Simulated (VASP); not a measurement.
Input of a VASP 6.6.1 run:

The input INCAR:

```
ALGO = Normal
EDIFF = 1E-6
ENCUT = 750
GGA = PE
GGA_COMPAT = False
ISIF = 2
ISMEAR = -4
LASPH = True
LCHARG = False
LREAL = False
LWAVE = False
NBANDS = 8
NELM = 120
PREC = Accurate
SIGMA = 0.1
```

KPOINTS

```
k-points
0
Gamma
  14 14 14
```

File POSCAR:

```
Li
1.0
    2.0602458888      0.0000000000      0.0000000000
    0.0000000000      2.0602458888      0.0000000000
    0.0000000000      0.0000000000      2.0602458888
Li
1
Direct
    0.0000000000      0.0000000000      0.0000000000
```

Potentials or basis: VASP PAW PBE potentials, release 64 (Li_sv).

Command:

```bash
$ cat potpaw_PBE.64/Li_sv/POTCAR > POTCAR
$ mpirun -np 1 vasp_std > vasp.out
```

(1) What does it give for the pressure?

(2) Predict the band gap on the k mesh.

## Answers

(1) 41.8 GPa.

(2) zero (an odd number of electrons rules out a gap without spin polarisation).

Caveat: the cell stands under pressure; tetrahedron occupations give inexact forces and stress in metals.

Run time: the PBE single point behind this took 16 s on one MPI rank of Intel Xeon 8481C. The host was shared with other jobs, which can slow a run.
